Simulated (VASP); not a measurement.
# W in VASP: single point with LDA

Aim: the single point of W with LDA.

All numbers are computed with VASP 6.6.1; they aren't measurements. Logs are shortened: lines on timing, memory, paths and dates and some standing lists are left out, and cuts for length are marked.

## 1. The cell of the first run

The cell holds a slab with vacuum, 4 atoms: a = 3.186 Å, b = 3.186 Å, c = 25.712 Å, α = 90.00°, β = 90.00°, γ = 90.00°.

## 2. Single point, LDA

File INCAR:

```
  PREC = Accurate
  ENCUT = 400
  EDIFF = 1E-6
  ISMEAR = 1
  SIGMA = 0.1
  LREAL = False
  LASPH = True
  NELM = 120
  ALGO = Normal
  ISIF = 2
  LWAVE = False
  LCHARG = False
  LDIPOL = True
  IDIPOL = 3
  DIPOL = 0.5 0.5 0.665
  GGA = CA
  NBANDS = 36
  GGA_COMPAT = False
  NELMDL = -8
```

File KPOINTS:

```
regular mesh
0
Gamma
  10 10 1
```

File POSCAR:

```
W
1.0
    3.1863911810      0.0000000000      0.0000000000
    0.0000000000      3.1863911810      0.0000000000
    0.0000000000      0.0000000000     25.7121537250
W
4
Direct
    0.5000000000      0.5000000000      0.5811722433
    0.0000000000      0.0000000000      0.6321580487
    0.5000000000      0.5000000000      0.6992151355
    1.0000000000      0.0000000000      0.7483513149
```

Potentials or basis: VASP PAW LDA potentials, release 64 (W_sv).

Run with:

```
$ cat potpaw_LDA.64/W_sv/POTCAR > POTCAR
$ mpirun -np 1 vasp_std > vasp.out
```

OUTCAR:

```text
PREC = Accurate
   ENCUT = 400
   EDIFF = 1E-6
   ISMEAR = 1
   LREAL = False
   LASPH = True
   NELM = 120
   ISIF = 2
   GGA = CA
   NELMDL = -8

 ion  position               nearest neighbor table
   1  0.500  0.500  0.581-   2 2.61   2 2.61   2 2.61   2 2.61   3 3.04
   2  0.000  0.000  0.632-   1 2.61   1 2.61   1 2.61   1 2.61   3 2.84   3 2.84   3 2.84   3 2.84
                             4 2.99
   3  0.500  0.500  0.699-   4 2.58   4 2.58   4 2.58   4 2.58   2 2.84   2 2.84   2 2.84   2 2.84
                             1 3.04
   4  0.000  0.000  0.748-   3 2.58   3 2.58   3 2.58   3 2.58   2 2.99

  LATTYP: Found a simple tetragonal cell.
 ALAT       =     3.1863911810
 C/A-ratio  =     8.0693650793

  Lattice vectors:

 A1 = (   3.1863911810,   0.0000000000,   0.0000000000)
 A2 = (   0.0000000000,   3.1863911810,   0.0000000000)
 A3 = (   0.0000000000,   0.0000000000,  25.7121537250)

Analysis of symmetry for initial positions (statically):
=====================================================================
 Subroutine PRICEL returns:
 Original cell was already a primitive cell.

 Routine SETGRP: Setting up the symmetry group for a
 simple tetragonal supercell.

 Subroutine GETGRP returns: Found  8 space group operations
 (whereof  8 operations were pure point group operations)
 out of a pool of 16 trial point group operations.

The static configuration has the point symmetry C_4v.

Analysis of symmetry for dynamics (positions and initial velocities):
=====================================================================
 Subroutine PRICEL returns:
 Original cell was already a primitive cell.

 Routine SETGRP: Setting up the symmetry group for a
 simple tetragonal supercell.

 Subroutine GETGRP returns: Found  8 space group operations
 (whereof  8 operations were pure point group operations)
 out of a pool of 16 trial point group operations.

The dynamic configuration has the point symmetry C_4v.

 Subroutine INISYM returns: Found  8 space group operations
 (whereof  8 operations are pure point group operations),
 and found     1 'primitive' translations

----------------------------------------------------------------------------------------

                                     Primitive cell

  volume of cell :     261.0578

  direct lattice vectors                    reciprocal lattice vectors
     3.186391181  0.000000000  0.000000000     0.313834662  0.000000000  0.000000000
     0.000000000  3.186391181  0.000000000     0.000000000  0.313834662  0.000000000
     0.000000000  0.000000000 25.712153725     0.000000000  0.000000000  0.038892113

  length of vectors
     3.186391181  3.186391181 25.712153725     0.313834662  0.313834662  0.038892113

  position of ions in fractional coordinates (direct lattice)
     0.500000000  0.500000000  0.581172243
     0.000000000  0.000000000  0.632158049
     0.500000000  0.500000000  0.699215135
     0.000000000  0.000000000  0.748351315

  ion indices of the primitive-cell ions
   primitive index   ion index
                 1           1
                 2           2
                 3           3
                 4           4

----------------------------------------------------------------------------------------

 KPOINTS: regular mesh

Automatic generation of k-mesh.
 Grid dimensions read from file:
 generate k-points for:   10   10    1

 Generating k-lattice:

  Cartesian coordinates                     Fractional coordinates (reciprocal lattice)
     0.031383466  0.000000000  0.000000000     0.100000000  0.000000000  0.000000000
     0.000000000  0.031383466  0.000000000     0.000000000  0.100000000  0.000000000
     0.000000000  0.000000000  0.038892113     0.000000000  0.000000000  1.000000000

  Length of vectors
     0.031383466  0.031383466  0.038892113

  Shift w.r.t. Gamma in fractional coordinates (k-lattice)
     0.000000000  0.000000000  0.000000000

 Subroutine IBZKPT returns following result:
 ===========================================

 Found     21 irreducible k-points:

 Following reciprocal coordinates:
            Coordinates               Weight
  0.000000  0.000000  0.000000      1.000000
  0.100000  0.000000  0.000000      4.000000
  0.200000  0.000000  0.000000      4.000000
  0.300000  0.000000  0.000000      4.000000
  0.400000  0.000000  0.000000      4.000000
  0.500000  0.000000  0.000000      2.000000
[... 13 lines left out ...]
  0.500000  0.400000  0.000000      4.000000
  0.500000  0.500000  0.000000      1.000000
   k-points           NKPTS =     21   k-points in BZ     NKDIM =     21   number of bands    NBANDS=     36
   number of dos      NEDOS =    301   number of ions     NIONS =      4
   total plane-waves  NPLWV =  96768
   dimension x,y,z NGX =    24 NGY =   24 NGZ =  168
   dimension x,y,z NGXF=    48 NGYF=   48 NGZF=  336
   ions per type =               4
   NGX,Y,Z   is equivalent  to a cutoff of  12.52, 12.52, 10.86 a.u.
   NGXF,Y,Z  is equivalent  to a cutoff of  25.04, 25.04, 21.72 a.u.
 SYSTEM =  unknown system
   PREC   = accura    normal or accurate (medium, high low for compatibility)
   ISTART =      0    job   : 0-new  1-cont  2-samecut
   ICHARG =      2    charge: 1-file 2-atom 10-const
   ISPIN  =      1    spin polarized calculation?
   LNONCOLLINEAR =      F non collinear calculations
   LSORBIT =      F    spin-orbit coupling
   LASPH  =      T    aspherical Exc in radial PAW
   ENCUT  =  400.0 eV  29.40 Ry    5.42 a.u.   5.20  5.20 41.93*2*pi/ulx,y,z
   NELM   =    120;   NELMIN=  2; NELMDL= -8     # of ELM steps
   EDIFF  = 0.1E-05   stopping-criterion for ELM
   LREAL  =      F    real-space projection
   EDIFFG = 0.1E-04   stopping-criterion for IOM
   NSW    =      0    number of steps for IOM
   IBRION =     -1    ionic relax: 0-MD 1-quasi-New 2-CG
   NFREE  =      0    steps in history (QN), initial steepest desc. (CG)
   ISIF   =      2    stress and relaxation
   ISYM   =      2    0-nonsym 1-usesym 2-fastsym
   POTIM  = 0.5000    time-step for ionic-motion
   TEBEG  =    0.0;   TEEND  =   0.0 temperature during run
   PSTRESS=    0.0 pullay stress
   NELECT =      56.0000    total number of electrons
   NUPDOWN=      -1.0000    fix difference up-down
   EMIN   =  10.00;   EMAX   =-10.00  energy-range for DOS
   EFERMI =   0.00;   METHOD = LEGACY
   ISMEAR =     1;   SIGMA  =   0.10  broadening in eV -4-tet -1-fermi 0-gaus
   EFERMI_NEDOS =   21; number of points for ismear=-14 and -15
   IALGO  =     38    algorithm
   IMIX   =      4    mixing-type and parameters
     AMIX     =   0.40;   BMIX     =  1.00
     AMIX_MAG =   1.60;   BMIX_MAG =  1.00
  volume/ion in A,a.u.               =      65.26       440.43
  Fermi-wavevector in a.u.,A,eV,Ry     =   0.979998  1.851928 13.066988  0.960397
  Thomas-Fermi vector in A             =   2.110895
   LORBIT       =      0    0 simple, 1 ext, 2 COOP (PROOUT), +10 PAW based schemes
   GGA     = CA    functional components
   LHFCALC =     F    Hartree Fock is set to
   AEXX    =    0.0000 exact exchange contribution
   IVDW    =     0    specifies the selected vdW correction
   LEPSILON=     F    determine dielectric tensor
   LRPA    =     F    only Hartree local field effects (RPA)
 non-spin polarized calculation
 Methfessel and Paxton  Order N= 1 SIGMA  =   0.10
  energy-cutoff  :      400.00
  volume of cell :      261.06
 maximum number of plane-waves:      4803
 NGX is ok and might be reduce to    24
   NGX = 11   NGY = 11   NGZ = 83

 dipolmoment           0.000000      0.000000     -0.000029 electrons x Angstroem

 number of electron      55.9999991 magnetization

 dipolmoment           0.000000      0.000000      0.001488 electrons x Angstroem

 Free energy of the ion-electron system (eV)
  ---------------------------------------------------
  ext. energy  EPLUGINS =         0.00000000
  ---------------------------------------------------
  free energy    TOTEN  =       -50.92633542 eV

  energy without entropy =      -50.92669075  energy(sigma->0) =      -50.92645386

 E-fermi :  -0.6070     XC(G=0):  -4.2591

 val. band max:       -0.6372848296   @ k =   0.2000   0.0000   0.0000
 cond. band min:      -0.5945857893   @ k =   0.3000   0.3000   0.0000
 fundamental gap:      0.0426990403
 Fermi energy:        -0.6069537329

 k-point     1 :       0.0000    0.0000    0.0000
  band No.  band energies     occupation
      1     -73.9914      2.00000
      2     -73.9307      2.00000
      3     -73.7325      2.00000
      4     -73.6903      2.00000
      5     -38.7811      2.00000
      6     -38.7811      2.00000
[... 28 lines left out ...]
     35       1.7851      0.00000
     36       2.7891      0.00000

 k-point     2 :       0.1000    0.0000    0.0000
  band No.  band energies     occupation
      1     -73.9842      2.00000
      2     -73.9255      2.00000
      3     -73.7366      2.00000
      4     -73.6956      2.00000
      5     -38.8310      2.00000
      6     -38.7558      2.00000
[... 28 lines left out ...]
     35       1.8251      0.00000
     36       2.3716      0.00000

 k-point     3 :       0.2000    0.0000    0.0000
  band No.  band energies     occupation
      1     -73.9637      2.00000
      2     -73.9109      2.00000
      3     -73.7489      2.00000
      4     -73.7106      2.00000
      5     -38.9201      2.00000
      6     -38.8688      2.00000
[... 28 lines left out ...]
     35       2.1946      0.00000
     36       2.3509      0.00000
[... 625 lines left out ...]
 k-point    20 :       0.5000    0.4000    0.0000
  band No.  band energies     occupation
      1     -73.8629      2.00000
      2     -73.8602      2.00000
      3     -73.7987      2.00000
      4     -73.7602      2.00000
      5     -39.1426      2.00000
      6     -39.1377      2.00000
[... 28 lines left out ...]
     35       2.7604      0.00000
     36       2.7827      0.00000

 k-point    21 :       0.5000    0.5000    0.0000
  band No.  band energies     occupation
      1     -73.8621      2.00000
      2     -73.8593      2.00000
      3     -73.7979      2.00000
      4     -73.7594      2.00000
      5     -39.1716      2.00000
      6     -39.1716      2.00000
[... 28 lines left out ...]
     35       2.5881      0.00000
     36       2.6173      0.00000

------------------------ aborting loop because EDIFF is reached ----------------------------------------

 vacuum level on the upper side and lower side of the slab       (xc-potential included)         0.006        -0.020

  FORCE on cell =-STRESS in cart. coord.  units (eV):
  Direction    XX          YY          ZZ          XY          YZ          ZX
  --------------------------------------------------------------------------------------
  -------------------------------------------------------------------------------------
  Total       -3.7347263     -3.7347263     -0.8710864      0.0000000      0.0000000      0.0000000
  in kB      -22.9209558    -22.9209558     -5.3460767      0.0000000      0.0000000      0.0000000
  external PRESSURE =     -17.0626628 kB  Pullay stress =       0.0000000 kB

 VOLUME and BASIS-vectors are now :
 -----------------------------------------------------------------------------
  energy-cutoff  :      400.00
  volume of cell :      261.06
      direct lattice vectors                 reciprocal lattice vectors
     3.186391181  0.000000000  0.000000000     0.313834662  0.000000000  0.000000000
     0.000000000  3.186391181  0.000000000     0.000000000  0.313834662  0.000000000
     0.000000000  0.000000000 25.712153725     0.000000000  0.000000000  0.038892113

 POSITION                                       TOTAL-FORCE (eV/Angst)
 -----------------------------------------------------------------------------------
      1.59320      1.59320     14.94319        -0.000000     -0.000000      0.546255
      0.00000      0.00000     16.25414         0.000000      0.000000     -0.393401
      1.59320      1.59320     17.97833         0.000000      0.000000     -0.278730
      0.00000      0.00000     19.24172         0.000000      0.000000      0.125876
 -----------------------------------------------------------------------------------
    total drift:                                0.000000     -0.000000     -0.000079

  FREE ENERGIE OF THE ION-ELECTRON SYSTEM (eV)
  ---------------------------------------------------
  free  energy   TOTEN  =       -50.9263354180 eV

  energy  without entropy=      -50.9266907464  energy(sigma->0) =      -50.92645386

 vacuum level on the upper side and lower side of the slab         3.832         3.805
```

It took 6.8 min on 1 thread of AMD EPYC 7R43 (Zen 3), shared host; peak memory 0.24 GiB.

What came out:

```
Free energy            : -50.9263 eV
Largest force          : 0.546 eV/Å
Band gap on the k mesh : zero (band 28 reaches 0.72 eV, above the bottom of band 29 at -0.76 eV)
```

Forces in eV/Å, atoms in the order of the input:
```
W    0.000  0.000  0.546
W    0.000  0.000 -0.393
W    0.000  0.000 -0.279
W    0.000  0.000  0.126
```

Caveat: spin-orbit coupling is left out, which moves the levels of the heavy elements.
